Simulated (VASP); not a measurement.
Wanted: the native input for a VASP 6.6.1 run.

```
Task                   : single point
Functional             : PBE
Potentials or basis    : VASP PAW PBE potentials, release 64 (Si, B)
Cutoff                 : 500 eV
k mesh                 : 3 × 2 × 3
Occupations            : gaussian, width 0.2 eV
Spin                   : no spin polarisation
Dipole correction      : no
Further INCAR settings : ALGO = Normal; EDIFF = 1e-06; NBANDS = 44
```

The structure of Si3B lies in POSCAR:

```
Si3B
1.0
    6.2019979671      0.0000000000      0.0000000000
    0.0000000000      6.7927142459      0.0000000000
    0.0000000000      0.0000000000      4.9472559853
Si B
12 4
Direct
    1.0161074057      0.7500000000      0.2158952775
    0.5161074057      0.7500000000      0.2841047225
    0.7086555979      0.5634957065      0.6801155779
    0.2086555979      0.9365042935      0.8198844221
    0.2086555979      0.5634957065      0.8198844221
    0.7086555979      0.9365042935      0.6801155779
   -0.0161074057      0.2500000000      0.7841047225
    0.4838925943      0.2500000000      0.7158952775
    0.2913444021      0.0634957065      0.3198844221
    0.7913444021      0.0634957065      0.1801155779
    0.7913444021      0.4365042935      0.1801155779
    0.2913444021      0.4365042935      0.3198844221
   -0.0172735961      0.7500000000      0.6274791912
    0.4827264039      0.7500000000      0.8725208088
    1.0172735961      0.2500000000      0.3725208088
    0.5172735961      0.2500000000      0.1274791912
```

One way to write it, as run:

INCAR

```
ALGO     = Normal         # electronic algorithm
EDIFF    = 1E-6           # SCF threshold, eV
ENCUT    = 500            # plane-wave cutoff, eV
GGA      = PE             # functional
GGA_COMPAT= False        
ISIF     = 2              # what is computed and relaxed
ISMEAR   = 0              # smearing method
LASPH    = True           # aspherical terms in the spheres
LCHARG   = True           # write CHGCAR
LELF     = True           # ELF
LREAL    = False          # projectors in reciprocal space
LVHAR    = True         
LWAVE    = False          # write WAVECAR
NBANDS   = 44             # bands
NELM     = 120            # most SCF steps
PREC     = Accurate       # precision mode
SIGMA    = 0.2            # smearing width, eV
```

KPOINTS

```
k-points
0
Gamma
  3 2 3
```

Potentials or basis: VASP PAW PBE potentials, release 64 (Si, B).

The run is started by

```bash
$ cat potpaw_PBE.64/Si/POTCAR potpaw_PBE.64/B/POTCAR > POTCAR
$ mpirun -np 1 vasp_std > vasp.out
```

It gave:

| Quantity | Value |
| --- | --- |
| Pressure | 0.0 GPa |
| Largest force | 0.065 eV/Å |
| Band gap on the k mesh | zero (bands 30 and 31 overlap by 0.54 eV) |

Caveat: the k points lie up to 0.46 Å⁻¹ apart, too coarse for converged energies and pressures of a metal.

It took 49 s on 1 thread of Intel(R) Xeon(R) Processor (Emerald Rapids), on a shared host, peak memory 0.29 GiB.
